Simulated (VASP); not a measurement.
Here is a VASP 6.6.1 calculation.

INCAR

```
PREC     = Accurate       # precision mode
ENCUT    = 520            # plane-wave cutoff, eV
EDIFF    = 1E-7           # SCF threshold, eV
ISMEAR   = -1             # smearing method
SIGMA    = 0.02           # smearing width, eV
LREAL    = Auto         
LASPH    = T              # aspherical terms in the spheres
NELM     = 60             # most SCF steps
ALGO     = Normal         # electronic algorithm
ISIF     = 2              # what is computed and relaxed
LWAVE    = F              # write WAVECAR
LCHARG   = F              # write CHGCAR
GGA      = PE             # functional
IBRION   = 2              # ionic algorithm
NSW      = 80             # ionic steps
EDIFFG   = -0.02          # ionic threshold
LUSENCCL = F
```

The input KPOINTS:

```
regular mesh
0
Gamma
  8 8 2
```

File POSCAR:

```
ZnS
1.0
    3.9346000000      0.0000000000      0.0000000000
   -1.9673000000      3.3082170425      0.0000000000
    0.0000000000      0.0000000000     24.9600000000
Zn S
8 8
Direct
    0.0000000000      0.0000000000      0.0000026567
    0.0000000000      0.0000000000      0.5000026567
    0.3333333333      0.6666666667      0.1249281714
    0.6666666667      0.3333333333      0.6249281714
    0.3333333333      0.6666666667      0.3750898986
    0.6666666667      0.3333333333      0.8750898986
    0.3333333333      0.6666666667      0.7500146005
    0.6666666667      0.3333333333      0.2500146005
    0.0000000000      0.0000000000      0.0937606621
    0.0000000000      0.0000000000      0.5937606621
    0.3333333333      0.6666666667      0.2186851917
    0.6666666667      0.3333333333      0.7186851917
    0.3333333333      0.6666666667      0.4688336000
    0.6666666667      0.3333333333      0.9688336000
    0.3333333333      0.6666666667      0.8438852190
    0.6666666667      0.3333333333      0.3438852190
```

Potentials or basis: VASP PAW PBE potentials, release 64 (Zn, S).

Command:

```console
$ cat potpaw_PBE.64/Zn/POTCAR potpaw_PBE.64/S/POTCAR > POTCAR
$ mpirun -np 1 vasp_std > vasp.out
```

Task: Estimate the band gap on the k mesh.

Result: 1.96 eV.

Task: Predict the energy gained by relaxing.

Result: 1.0 meV/atom.

Final structure:
```
CELL_PARAMETERS angstrom
3.93460 0.00000 0.00000
-1.96730 3.30822 0.00000
0.00000 0.00000 24.96000
ATOMIC_POSITIONS crystal
Zn 0.00165 0.00330 0.99972
Zn 0.99835 0.99670 0.49972
Zn 0.33497 0.66994 0.12464
Zn 0.66503 0.33006 0.62464
Zn 0.33163 0.66327 0.37481
Zn 0.66837 0.33673 0.87481
Zn 0.33178 0.66356 0.74972
Zn 0.66822 0.33644 0.24972
S 0.99835 0.99671 0.09405
S 0.00165 0.00329 0.59405
S 0.33169 0.66338 0.21894
S 0.66831 0.33662 0.71894
S 0.33502 0.67003 0.46911
S 0.66498 0.32997 0.96911
S 0.33099 0.66198 0.84421
S 0.66901 0.33802 0.34421
```

Caveat: the cell differs from its parent crystal (x stretched by +3 %). A k mesh can miss the band edges.

The PBE relaxation behind this (16 atoms in its input) took 34 min of wall time on one NVIDIA H100 GPU, with one MPI rank of AMD EPYC 7R13 (Zen 3). The host and GPU were shared with other jobs, which can slow a run.
